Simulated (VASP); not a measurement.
Crystal: Zr2Cl.

```
Zr Cl
1.0
     5.18441    0.00000    0.00000
     0.00000    5.18441    0.00000
     0.00000    0.00000    4.98478
Zr Cl
4 2
Direct
  0.24406 0.74406 0.50000
  0.75594 0.25594 0.50000
  0.25594 0.24406 0.50000
  0.74406 0.75594 0.50000
  0.00000 0.50000 0.00000
  0.50000 0.00000 0.00000
```

The cell was generated, and may not be a known phase.

* Program: VASP 6.6.1
* Task: relaxation of cell and atoms
* Functional: PBE
* Potentials or basis: VASP PAW PBE potentials, release 64 (Zr_sv, Cl)
* Cutoff: 500 eV
* k mesh: 3 × 3 × 3
* Occupations: gaussian, width 0.2 eV
* Spin: no spin polarisation

At the start: pressure 13.5 GPa; volume 22.33 Å³/atom.

Question: Where does the relaxation end?

Answer: Over 32 steps the energy falls by 416.0 meV/atom and the volume is 26.33 Å³/atom (+17.9 %); space group P4/mmm (No. 123, to 0.1 Å) before, P4/mbm (No. 127, to 0.1 Å).

The path:
```
step  energy change (eV)  largest force (eV/Å)  pressure (GPa)  volume (Å³)
   1              0.0000                0.3974           13.51       133.98
   2             -1.0223                0.2348           -5.58       172.55
   3             -1.4139                0.3109           -1.06       156.69
   4             -1.4138                0.3125           -0.88       156.22
   5             -1.4666                0.3883           -0.45       153.43
   6             -1.5475                0.5863            0.85       146.02
   7             -1.5561                0.7450            4.29       131.22
   8             -1.5732                0.7354            4.27       130.94
   9             -1.6198                0.6825            4.27       130.05
  10             -1.6756                0.4754            4.68       128.19
  11             -1.4862                0.3759            7.54       124.07
  12             -1.6808                0.4075            4.85       127.74
  13             -1.7349                0.4150            3.72       129.56
  14             -1.8266                0.4360            0.68       135.12
  15             -1.8355                0.4439           -0.40       137.42
  16             -1.8548                0.4457           -0.38       137.66
  17             -1.9151                0.4377           -0.33       138.36
  18             -2.0381                0.3515           -0.15       139.72
  19             -2.2326                0.0063            0.90       142.23
  20             -2.3285                0.4936            4.09       146.47
  21             -2.3467                0.4767            3.83       147.55
  22             -2.3844                0.4350            3.04       150.78
  23             -2.3408                0.6108            1.77       157.24
  24             -2.3913                0.4413            2.67       152.37
  25             -2.4097                0.4028            2.34       152.97
  26             -2.4502                0.3043            1.36       154.76
  27             -2.4696                0.1294           -0.53       158.37
  28             -2.4723                0.1761           -0.04       157.42
  29             -2.4778                0.1608           -0.08       157.49
  30             -2.4899                0.1176           -0.17       157.70
  31             -2.4946                0.0360           -0.30       158.09
  32             -2.4960                0.0630           -0.27       157.97
```

Final structure:
```
CELL_PARAMETERS angstrom
5.64872 0.00000 0.00000
0.00000 5.64872 0.00000
0.00000 0.00000 4.95068
ATOMIC_POSITIONS crystal
Zr 0.17802 0.67802 0.50000
Zr 0.82198 0.32198 0.50000
Zr 0.32198 0.17802 0.50000
Zr 0.67802 0.82198 0.50000
Cl 0.00000 0.50000 0.00000
Cl 0.50000 0.00000 0.00000
```

Caveat: the k points lie up to 0.42 Å⁻¹ apart in the final cell, too coarse for converged energies and pressures of a metal; the volume moved by over 15 % at a fixed basis, so the end points are rough; the relaxation stopped at a loose force limit of 0.08 eV/Å, so its end isn't a converged minimum.

Run time: the PBE cell relaxation behind this (6 atoms in its input) took 18 min of wall time on one MPI rank of Intel Xeon (Emerald Rapids). The command was `mpirun -np 1 vasp_std > vasp.out`. The host was shared, so the time is rough.
